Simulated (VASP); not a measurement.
Input of a VASP 6.6.1 run:

Contents of INCAR:

```
PREC     = Accurate       # precision mode
ENCUT    = 520            # plane-wave cutoff, eV
EDIFF    = 1E-6           # SCF threshold, eV
ISMEAR   = 1              # smearing method
SIGMA    = 0.15           # smearing width, eV
LREAL    = F              # projectors in reciprocal space
LASPH    = T              # aspherical terms in the spheres
NELM     = 150            # most SCF steps
ALGO     = Normal         # electronic algorithm
ISIF     = 2              # what is computed and relaxed
LWAVE    = F              # write WAVECAR
LCHARG   = F              # write CHGCAR
MAGMOM   = 0 0 0 0 0 0 0 0 0 0 0 0 0 0 0 0 0 0 0 0 0 0 0 0 # initial moments
LORBIT   = 11             # projections on sites
LSORBIT  = T              # spin-orbit coupling
GGA_COMPAT= F            
LORBMOM  = T            
LMAXMIX  = 4              # l up to which the mixer works
GGA      = PE             # functional
NBANDS   = 78             # bands
```

Contents of KPOINTS:

```
regular mesh
0
Gamma
  5 5 3
```

Contents of POSCAR:

```
CaNiN2
1.0
    3.8136340000      0.0000000000      0.0000000000
    0.0000000000      3.5003280100      0.0000000000
    0.0000000000      0.0000000000      7.3066967500
Ca Ni N
2 2 4
Direct
    0.2500000000      0.7500000000      0.8490000000
    0.7500000000      0.2500000000      0.1510000000
    0.2500000000      0.7500000000      0.4140000000
    0.7500000000      0.2500000000      0.5860000000
    0.2500000000      0.2500000000      0.5255000000
    0.7500000000      0.7500000000      0.4745000000
    0.2500000000      0.7500000000      0.1632000000
    0.7500000000      0.2500000000      0.8368000000
```

Potentials or basis: VASP PAW PBE potentials, release 64 (Ca_sv, Ni, N).

Command:

```sh
$ cat potpaw_PBE.64/Ca_sv/POTCAR potpaw_PBE.64/Ni/POTCAR potpaw_PBE.64/N/POTCAR > POTCAR
$ mpirun -np 1 vasp_ncl > vasp.out
```

(1) Estimate the net moment.

(2) Estimate the pressure.

(3) Predict the largest force.

Answers

(1) 0.00 μB per cell.

(2) -0.1 GPa.

(3) 0.936 eV/Å.

Timing: the PBE single point with spin-orbit coupling behind this (8 atoms in its input) took 8.2 min of wall time on one MPI rank of Intel Xeon Platinum 8488C (Sapphire Rapids). The host was shared with other jobs.
